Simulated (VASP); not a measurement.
Here is a VASP 6.6.1 calculation.

INCAR

```
SYSTEM = Si6CO16
ALGO = Normal
EDIFF = 1E-6
ENCUT = 520
GGA = PE
GGA_COMPAT = .False.
ISIF = 2
ISMEAR = -1
LASPH = .True.
LCHARG = .True.
LELF = .True.
LREAL = .False.
LVHAR = .True.
LWAVE = .False.
NBANDS = 79
NELM = 120
PREC = Accurate
SIGMA = 0.02
```

Contents of KPOINTS:

```
k-points
0
Gamma
  2 2 3
  0 0 0
```

The input POSCAR:

```
Si6CO16
1.0
   -4.1560000000     -4.1560000000      0.0000000000
    4.1560000000     -4.1560000000      0.0000000000
    0.0000000000      0.0000000000      5.3202000000
Si C O
6 1 16
Direct
    0.5000000000      0.5000000000     -0.0046399104
    0.5000000000      0.5000000000      0.5046399104
    0.0000000000      0.0000000000      0.0029563138
    0.5000000000      0.0000000000      0.2500000000
    0.0000000000      0.0000000000      0.4970436862
    0.5000000000      0.0000000000      0.7500000000
    0.0000000000      0.5000000000      0.7500000000
    0.1800226184      0.5000000000     -0.0463973080
    0.0000000000      0.1901571837      0.2500000000
    0.8199773816      0.5000000000     -0.0463973080
    0.0000000000      0.8098428163      0.2500000000
    0.1800226184      0.5000000000      0.5463973080
    0.0000000000      0.1861078145      0.7500000000
    0.8199773816      0.5000000000      0.5463973080
    0.0000000000      0.8138921855      0.7500000000
    0.6924597784      0.0000000000      0.0011210802
    0.5000000000      0.6892421632      0.2500000000
    0.3075402216      0.0000000000      0.0011210802
    0.5000000000      0.3107578368      0.2500000000
    0.6924597784      0.0000000000      0.4988789198
    0.5000000000      0.6978915838      0.7500000000
    0.3075402216      0.0000000000      0.4988789198
    0.5000000000      0.3021084162      0.7500000000
```

Potentials or basis: VASP PAW PBE potentials, release 64 (Si, C, O).

Launch:

```console
$ cat potpaw_PBE.64/Si/POTCAR potpaw_PBE.64/C/POTCAR potpaw_PBE.64/O/POTCAR > POTCAR
$ mpirun -np 1 vasp_std > vasp.out
```

Q: Estimate the pressure.

A: 10.5 GPa.

Q: Estimate the largest force.

A: 0.075 eV/Å.

Q: Predict the band gap on the k mesh.

A: Zero (bands 62 and 63 overlap by 0.31 eV).

Forces on the atoms (eV/Å):
```
Si   0.000  0.000  0.043
Si   0.000  0.000 -0.043
Si   0.000  0.000 -0.018
Si   0.000  0.000  0.000
Si   0.000  0.000  0.018
Si   0.000  0.000  0.000
C    0.000  0.000  0.000
O   -0.029 -0.029  0.063
O    0.025 -0.025  0.000
O    0.029  0.029  0.063
O   -0.025  0.025  0.000
O   -0.029 -0.029 -0.063
O    0.040 -0.040  0.000
O    0.029  0.029 -0.063
O   -0.040  0.040  0.000
O   -0.015 -0.015  0.003
O    0.000  0.000  0.000
O    0.015  0.015  0.003
O    0.000  0.000  0.000
O   -0.015 -0.015 -0.003
O    0.040 -0.040  0.000
O    0.015  0.015 -0.003
O   -0.040  0.040  0.000
```

Caveat: the k points lie up to 0.53 Å⁻¹ apart.

Run time: the PBE single point behind this (23 atoms in its input) took 2.4 min of wall time on one MPI rank of Intel Xeon 8481C. The host was shared with other jobs.
